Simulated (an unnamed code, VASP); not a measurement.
One calculation of Cd3Se, two programs

INCAR

```
SYSTEM = Cd3Se
PREC = Accurate
ENCUT = 520
EDIFF = 1E-6
ISMEAR = -1
SIGMA = 0.05
LREAL = .False.
LASPH = .True.
NELM = 80
ALGO = Normal
ISIF = 2
LWAVE = .False.
LCHARG = .False.
NBANDS = 29
```

File KPOINTS:

```
regular mesh
0
Gamma
  9 9 9
  0 0 0
```

Contents of POSCAR:

```
Cd3Se
1.0
   -1.9992892073      1.9992892073      5.9628190106
    1.9992892073     -1.9992892073      5.9628190106
    1.9992892073      1.9992892073     -5.9628190106
Cd Se
3 1
Direct
    0.5000000000      0.5000000000      0.0000000000
    0.2500000000      0.7500000000      0.5000000000
    0.7500000000      0.2500000000      0.5000000000
    0.0000000000      0.0000000000      0.0000000000
```

Contents of input.yaml:

```yaml
crystal:
  lattice:
    - [-1.9992892073, 1.9992892073, 5.9628190106]
    - [1.9992892073, -1.9992892073, 5.9628190106]
    - [1.9992892073, 1.9992892073, -5.9628190106]
  atoms:
    - { symbol: Cd, position: [0.5, 0.5, 0.0] }
    - { symbol: Cd, position: [0.25, 0.75, 0.5] }
    - { symbol: Cd, position: [0.75, 0.25, 0.5] }
    - { symbol: Se, position: [0.0, 0.0, 0.0] }
kpoints:
  mp_grid: { grid: [9, 9, 9] }
scf:
  occupations: { method: fermi_dirac, width: 0.05 }
hamiltonian:
  xc: lda
  pseudopotentials: { kind: all_electron, lapw: { basis_error: 0.002 } }
output:
  forces: true
  stress: true
  eigenvalues: true
```

Change from the starting cell: volume scaled by 0.94.

Alike in both runs: task single point; functional LDA; k mesh 9 × 9 × 9; occupations fermi-dirac, width 0.05 eV; no spin polarisation.

|  | VASP | unnamed code |
| --- | --- | --- |
| version | VASP 6.6.1 | unnamed code |
| potentials or method | VASP PAW LDA potentials, release 64 (Cd, Se), cutoff 520 eV | all-electron LAPW, scalar-relativistic |

|  | VASP | unnamed code | unnamed code less VASP |
| --- | --- | --- | --- |
| gap on the k mesh at the Fermi level (eV) | none | none | - |
| pressure (GPa) | -3.2 | -3.6 | -0.38 |
| traceless stress, the component that is largest in VASP (GPa) | 1.25 | 1.52 | +0.272 |

LDA's correlation is that of Perdew and Zunger in VASP and of Perdew and Wang (1992) in the unnamed code. A gap of «none» marks a metal or a gap that the smearing closes. The unnamed code ran all-electron here, and VASP with PAW potentials.

Run times:

|  | VASP | unnamed code |
| --- | --- | --- |
| wall time | not given | 12 s |
| run on | 1 core | 2 threads |
| processor | Intel Xeon 8259CL | AMD EPYC 9R45 (Zen 5) |
| launch command | `mpirun -np 1 vasp_std > vasp.out` | `dft run input.yaml --threads 2 --pin off --max-ram 8192MiB --backend cpu --events-out ev --progress --plain --runs-dir out` |

Each run was timed once on a host shared with other jobs, which can slow it. A time includes anything else that the run computed. The unnamed code was a development build. These times show the scale of the cost.
